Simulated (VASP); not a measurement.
# AlCu3 (Pmm2) in VASP: single point with PBEsol

Aim: the single point of AlCu3 with PBEsol.

Everything below comes from runs of VASP 6.6.1. Logs are shortened: lines on timing, memory, paths and dates and some standing lists are left out, and cuts for length are marked.

### Step 1. The cell of the first run

It takes space group Pmm2 (No. 25, orthorhombic). Conventional cell: a = 4.173 Å, b = 5.107 Å, c = 4.512 Å, α = 90.00°, β = 90.00°, γ = 90.00°. Within 3.4 Å of Al (site symmetry mm2) lie 12 Cu at 2.55 to 2.60 Å. Within 3.3 Å of Al (site symmetry mm2) lie 12 Cu at 2.52 to 2.63 Å. Within 3.3 Å of Cu (site symmetry mm2) lie 4 Al at 2.52 to 2.55 Å and 8 Cu at 2.58 to 2.60 Å. Within 3.4 Å of Cu (site symmetry mm2) lie 4 Al at 2.55 Å and 8 Cu at 2.58 to 2.60 Å. Cu (site symmetry m) has 8 Cu at 2.54 to 2.60 Å and 4 Al at 2.59 to 2.60 Å within 3.3 Å. Cu (site symmetry m) has 8 Cu at 2.54 to 2.60 Å and 4 Al at 2.56 to 2.63 Å within 3.3 Å.

### Step 2. Single point, PBEsol

The input, INCAR:

```
SYSTEM = AlCu3
PREC = Accurate ; ENCUT = 520
EDIFF = 1E-7 ; ISMEAR = 0
SIGMA = 0.05 ; LREAL = .FALSE.
LASPH = .TRUE. ; NELM = 100
ALGO = Fast ; ISIF = 2
LWAVE = .FALSE. ; LCHARG = .FALSE.
GGA = PS ; NBANDS = 46
```

The input, KPOINTS:

```
regular mesh
0
G
  8 8 8
  0 0 0
```

The input, POSCAR:

```
AlCu3
1.0
    4.1725144000      0.0000000000      0.0000000000
    0.0000000000      5.1070174600      0.0000000000
    0.0000000000      0.0000000000      4.5117153100
Al Cu
2 6
Direct
    0.0000000000      0.0000000000      0.6611100000
    0.5000000000      0.5000000000      0.3499722595
    0.0000000000      0.5000000000      0.6626749500
    0.5000000000      0.0000000000      0.3373250500
    0.0000000000      0.2509403100      0.1600646800
    0.0000000000      0.7490596900      0.1600646800
    0.5000000000      0.2490596900      0.8399353200
    0.5000000000      0.7509403100      0.8399353200
```

Potentials or basis: VASP PAW PBE potentials, release 64 (Al, Cu).

The run is started by

```console
$ cat potpaw_PBE.64/Al/POTCAR potpaw_PBE.64/Cu/POTCAR > POTCAR
$ mpirun -np 1 vasp_std > vasp.out
```

OUTCAR:

```text
SYSTEM = AlCu3
   PREC = Accurate
   ENCUT = 520
   EDIFF = 1E-7
   ISMEAR = 0
   LREAL = .FALSE.
   LASPH = .TRUE.
   NELM = 100
   ISIF = 2
   GGA = PS

 ion  position               nearest neighbor table
   1  0.000  0.000  0.661-   4 2.55   4 2.55   3 2.55   3 2.55   7 2.57   8 2.57   7 2.57   8 2.57
                             5 2.59   6 2.59   5 2.60   6 2.60
   2  0.500  0.500  0.350-   3 2.52   3 2.52   4 2.55   4 2.55   7 2.56   8 2.56   5 2.59   6 2.59
                             5 2.59   6 2.59   7 2.63   8 2.63
   3  0.000  0.500  0.663-   2 2.52   2 2.52   1 2.55   1 2.55   7 2.58   8 2.58   7 2.58   8 2.58
                             5 2.58   6 2.58   5 2.60   6 2.60
   4  0.500  0.000  0.337-   1 2.55   1 2.55   2 2.55   2 2.55   5 2.58   6 2.58   5 2.58   6 2.58
                             7 2.58   8 2.58   7 2.60   8 2.60
   5  0.000  0.251  0.160-   7 2.54   7 2.54   6 2.54   6 2.56   4 2.58   4 2.58   3 2.58   2 2.59
                             2 2.59   1 2.59   1 2.60   3 2.60
   6  0.000  0.749  0.160-   8 2.54   8 2.54   5 2.54   5 2.56   4 2.58   4 2.58   3 2.58   2 2.59
                             2 2.59   1 2.59   1 2.60   3 2.60
   7  0.500  0.249  0.840-   5 2.54   5 2.54   8 2.54   2 2.56   8 2.56   1 2.57   1 2.57   3 2.58
                             3 2.58   4 2.58   4 2.60   2 2.63
   8  0.500  0.751  0.840-   6 2.54   6 2.54   7 2.54   2 2.56   7 2.56   1 2.57   1 2.57   3 2.58
                             3 2.58   4 2.58   4 2.60   2 2.63

  LATTYP: Found a simple orthorhombic cell.
 ALAT       =     4.1725144000
 B/A-ratio  =     1.0812941257
 C/A-ratio  =     1.2239664074

  Lattice vectors:

 A1 = (  -4.1725144000,   0.0000000000,   0.0000000000)
 A2 = (   0.0000000000,   0.0000000000,   4.5117153100)
 A3 = (   0.0000000000,   5.1070174600,   0.0000000000)

Analysis of symmetry for initial positions (statically):
=====================================================================
 Subroutine PRICEL returns:
 Original cell was already a primitive cell.

 Routine SETGRP: Setting up the symmetry group for a
 simple orthorhombic supercell.

 Subroutine GETGRP returns: Found  4 space group operations
 (whereof  4 operations were pure point group operations)
 out of a pool of  8 trial point group operations.

The static configuration has the point symmetry C_2v.

Analysis of symmetry for dynamics (positions and initial velocities):
=====================================================================
 Subroutine PRICEL returns:
 Original cell was already a primitive cell.

 Routine SETGRP: Setting up the symmetry group for a
 simple orthorhombic supercell.

 Subroutine GETGRP returns: Found  4 space group operations
 (whereof  4 operations were pure point group operations)
 out of a pool of  8 trial point group operations.

The dynamic configuration has the point symmetry C_2v.

 Subroutine INISYM returns: Found  4 space group operations
 (whereof  4 operations are pure point group operations),
 and found     1 'primitive' translations

----------------------------------------------------------------------------------------

                                     Primitive cell

  volume of cell :      96.1406

  direct lattice vectors                    reciprocal lattice vectors
     4.172514400  0.000000000  0.000000000     0.239663643  0.000000000  0.000000000
     0.000000000  5.107017460  0.000000000     0.000000000  0.195809004  0.000000000
     0.000000000  0.000000000  4.511715310     0.000000000  0.000000000  0.221645191

  length of vectors
     4.172514400  5.107017460  4.511715310     0.239663643  0.195809004  0.221645191

  position of ions in fractional coordinates (direct lattice)
     0.000000000  0.000000000  0.661110000
     0.500000000  0.500000000  0.349972259
     0.000000000  0.500000000  0.662674950
     0.500000000  0.000000000  0.337325050
     0.000000000  0.250940310  0.160064680
     0.000000000  0.749059690  0.160064680
     0.500000000  0.249059690  0.839935320
     0.500000000  0.750940310  0.839935320

  ion indices of the primitive-cell ions
   primitive index   ion index
                 1           1
                 2           2
                 3           3
                 4           4
                 5           5
                 6           6
                 7           7
                 8           8

----------------------------------------------------------------------------------------

 KPOINTS: regular mesh

Automatic generation of k-mesh.
 Grid dimensions read from file:
 generate k-points for:    8    8    8

 Generating k-lattice:

  Cartesian coordinates                     Fractional coordinates (reciprocal lattice)
     0.029957955  0.000000000  0.000000000     0.125000000  0.000000000  0.000000000
     0.000000000  0.024476125  0.000000000     0.000000000  0.125000000  0.000000000
     0.000000000  0.000000000  0.027705649     0.000000000  0.000000000  0.125000000

  Length of vectors
     0.029957955  0.024476125  0.027705649

  Shift w.r.t. Gamma in fractional coordinates (k-lattice)
     0.000000000  0.000000000  0.000000000

 Subroutine IBZKPT returns following result:
 ===========================================

 Found    125 irreducible k-points:

 Following reciprocal coordinates:
            Coordinates               Weight
  0.000000  0.000000  0.000000      1.000000
  0.125000  0.000000  0.000000      2.000000
  0.250000  0.000000  0.000000      2.000000
  0.375000  0.000000  0.000000      2.000000
  0.500000  0.000000  0.000000      1.000000
  0.000000  0.125000  0.000000      2.000000
[... 16 lines left out ...]
  0.250000  0.500000  0.000000      2.000000
  0.375000  0.500000  0.000000      2.000000
 [... further k-points ...]
   k-points           NKPTS =    125   k-points in BZ     NKDIM =    125   number of bands    NBANDS=     46
   number of dos      NEDOS =    301   number of ions     NIONS =      8
   total plane-waves  NPLWV =  46080
   dimension x,y,z NGX =    32 NGY =   40 NGZ =   36
   dimension x,y,z NGXF=    64 NGYF=   80 NGZF=   72
   ions per type =               2   6
   NGX,Y,Z   is equivalent  to a cutoff of  12.75, 13.02, 13.27 a.u.
   NGXF,Y,Z  is equivalent  to a cutoff of  25.50, 26.04, 26.53 a.u.
 SYSTEM =  AlCu3
   PREC   = accura    normal or accurate (medium, high low for compatibility)
   ISTART =      0    job   : 0-new  1-cont  2-samecut
   ICHARG =      2    charge: 1-file 2-atom 10-const
   ISPIN  =      1    spin polarized calculation?
   LNONCOLLINEAR =      F non collinear calculations
   LSORBIT =      F    spin-orbit coupling
   LASPH  =      T    aspherical Exc in radial PAW
   ENCUT  =  520.0 eV  38.22 Ry    6.18 a.u.   7.76  9.50  8.39*2*pi/ulx,y,z
   NELM   =    100;   NELMIN=  2; NELMDL= -5     # of ELM steps
   EDIFF  = 0.1E-06   stopping-criterion for ELM
   LREAL  =      F    real-space projection
   EDIFFG = 0.1E-05   stopping-criterion for IOM
   NSW    =      0    number of steps for IOM
   IBRION =     -1    ionic relax: 0-MD 1-quasi-New 2-CG
   NFREE  =      0    steps in history (QN), initial steepest desc. (CG)
   ISIF   =      2    stress and relaxation
   ISYM   =      2    0-nonsym 1-usesym 2-fastsym
   POTIM  = 0.5000    time-step for ionic-motion
   TEBEG  =    0.0;   TEEND  =   0.0 temperature during run
   PSTRESS=    0.0 pullay stress
   NELECT =      72.0000    total number of electrons
   NUPDOWN=      -1.0000    fix difference up-down
   EMIN   =  10.00;   EMAX   =-10.00  energy-range for DOS
   EFERMI =   0.00;   METHOD = LEGACY
   ISMEAR =     0;   SIGMA  =   0.05  broadening in eV -4-tet -1-fermi 0-gaus
   EFERMI_NEDOS =   21; number of points for ismear=-14 and -15
   IALGO  =     68    algorithm
   IMIX   =      4    mixing-type and parameters
     AMIX     =   0.40;   BMIX     =  1.00
     AMIX_MAG =   1.60;   BMIX_MAG =  1.00
  volume/ion in A,a.u.               =      12.02        81.10
  Fermi-wavevector in a.u.,A,eV,Ry     =   1.486677  2.809413 30.071724  2.210209
  Thomas-Fermi vector in A             =   2.599934
   LORBIT       =      0    0 simple, 1 ext, 2 COOP (PROOUT), +10 PAW based schemes
   GGA     = PS    functional components
   LHFCALC =     F    Hartree Fock is set to
   AEXX    =    0.0000 exact exchange contribution
   IVDW    =     0    specifies the selected vdW correction
   LEPSILON=     F    determine dielectric tensor
   LRPA    =     F    only Hartree local field effects (RPA)
 non-spin polarized calculation
 RMM-DIIS sequential band-by-band and
 Gauss-broadening in eV      SIGMA  =   0.05
  energy-cutoff  :      520.00
  volume of cell :       96.14
 maximum number of plane-waves:      2613
 NGX is ok and might be reduce to    32
   NGX = 15   NGY = 19   NGZ = 17

 number of electron      71.9999953 magnetization

 Free energy of the ion-electron system (eV)
  ---------------------------------------------------
  ext. energy  EPLUGINS =         0.00000000
  ---------------------------------------------------
  free energy    TOTEN  =       -35.63483855 eV

  energy without entropy =      -35.63118054  energy(sigma->0) =      -35.63300954

 E-fermi :   8.5772     XC(G=0): -12.4836

 val. band max:        8.5649779754   @ k =   0.2500   0.1250   0.3750
 cond. band min:       8.5812915777   @ k =   0.1250   0.1250   0.3750
 fundamental gap:      0.0163136022
 Fermi energy:         8.5771664581

 k-point     1 :       0.0000    0.0000    0.0000
  band No.  band energies     occupation
      1      -2.0983      2.00000
      2       2.2470      2.00000
      3       2.7224      2.00000
      4       3.3570      2.00000
      5       3.6490      2.00000
      6       3.7533      2.00000
[... 38 lines left out ...]
     45      14.3472      0.00000
     46      14.6821      0.00000

 k-point     2 :       0.1250    0.0000    0.0000
  band No.  band energies     occupation
      1      -1.9599      2.00000
      2       2.2006      2.00000
      3       2.8121      2.00000
      4       3.3361      2.00000
      5       3.5704      2.00000
      6       3.7030      2.00000
[... 38 lines left out ...]
     45      13.8625      0.00000
     46      15.3171      0.00000

 k-point     3 :       0.2500    0.0000    0.0000
  band No.  band energies     occupation
      1      -1.5495      2.00000
      2       1.8707      2.00000
      3       3.0652      2.00000
      4       3.0875      2.00000
      5       3.5563      2.00000
      6       3.6199      2.00000
[... 38 lines left out ...]
     45      13.5086      0.00000
     46      16.1684      0.00000

 k-point     4 :       0.3750    0.0000    0.0000
  band No.  band energies     occupation
      1      -0.8832      2.00000
      2       1.0120      2.00000
      3       3.0197      2.00000
      4       3.3474      2.00000
      5       3.4327      2.00000
      6       3.6170      2.00000
[... 920 lines left out ...]
     45      14.8732      0.00000
     46      14.9236      0.00000

 k-point    23 :       0.2500    0.5000    0.0000
  band No.  band energies     occupation
      1      -0.1478      2.00000
      2      -0.1474      2.00000
      3       2.9553      2.00000
      4       2.9558      2.00000
      5       3.8146      2.00000
      6       3.8169      2.00000
[... 38 lines left out ...]
     45      14.2794      0.00000
     46      14.2831      0.00000

 k-point    24 :       0.3750    0.5000    0.0000
  band No.  band energies     occupation
      1       0.4650      2.00000
      2       0.4664      2.00000
      3       2.2006      2.00000
      4       2.2042      2.00000
      5       3.9030      2.00000
      6       3.9065      2.00000
[... 38 lines left out ...]
     45      15.7244      0.00000
     46      15.7293      0.00000

 [... further k-points ...]
[... 5 lines left out ...]
  --------------------------------------------------------------------------------------
  -------------------------------------------------------------------------------------
  Total        0.2055544     -0.3056561     -0.3272955      0.0000000      0.0000000      0.0000000
  in kB        3.4255515     -5.0937401     -5.4543596      0.0000000      0.0000000      0.0000000
  external PRESSURE =      -2.3741827 kB  Pullay stress =       0.0000000 kB

 VOLUME and BASIS-vectors are now :
 -----------------------------------------------------------------------------
  energy-cutoff  :      520.00
  volume of cell :       96.14
      direct lattice vectors                 reciprocal lattice vectors
     4.172514400  0.000000000  0.000000000     0.239663643  0.000000000  0.000000000
     0.000000000  5.107017460  0.000000000     0.000000000  0.195809004  0.000000000
     0.000000000  0.000000000  4.511715310     0.000000000  0.000000000  0.221645191

 POSITION                                       TOTAL-FORCE (eV/Angst)
 -----------------------------------------------------------------------------------
      0.00000      0.00000      2.98274         0.000000      0.000000      0.037021
      2.08626      2.55351      1.57898         0.000000      0.000000     -0.377951
      0.00000      2.55351      2.98980         0.000000      0.000000      0.143184
      2.08626      0.00000      1.52191         0.000000      0.000000     -0.087020
      0.00000      1.28156      0.72217         0.000000      0.030407      0.047858
      0.00000      3.82546      0.72217         0.000000     -0.030407      0.047858
      2.08626      1.27195      3.78955         0.000000     -0.003308      0.094525
      2.08626      3.83507      3.78955         0.000000      0.003308      0.094525
 -----------------------------------------------------------------------------------
    total drift:                                0.000000      0.000000      0.000148

  FREE ENERGIE OF THE ION-ELECTRON SYSTEM (eV)
  ---------------------------------------------------
  free  energy   TOTEN  =       -35.6348385507 eV

  energy  without entropy=      -35.6311805362  energy(sigma->0) =      -35.63300954
```

Run time: 17 min. Hardware: 1 thread of Intel Xeon 8259CL, shared host; peak memory 0.5 GiB.

What came out:

- Free energy: -35.6348 eV
- Pressure: -0.2 GPa
- Largest force: 0.378 eV/Å
- Band gap on the k mesh: zero (band 36 reaches 10.78 eV, above the bottom of band 37 at 6.66 eV)

Forces in eV/Å, atoms in the order of the input:
```
Al   0.000  0.000  0.037
Al   0.000  0.000 -0.378
Cu   0.000  0.000  0.143
Cu   0.000  0.000 -0.087
Cu   0.000  0.030  0.048
Cu   0.000 -0.030  0.048
Cu   0.000 -0.003  0.095
Cu   0.000  0.003  0.095
```

Caveat: the PAW data sets were made with another functional, which shifts forces and pressure a little.
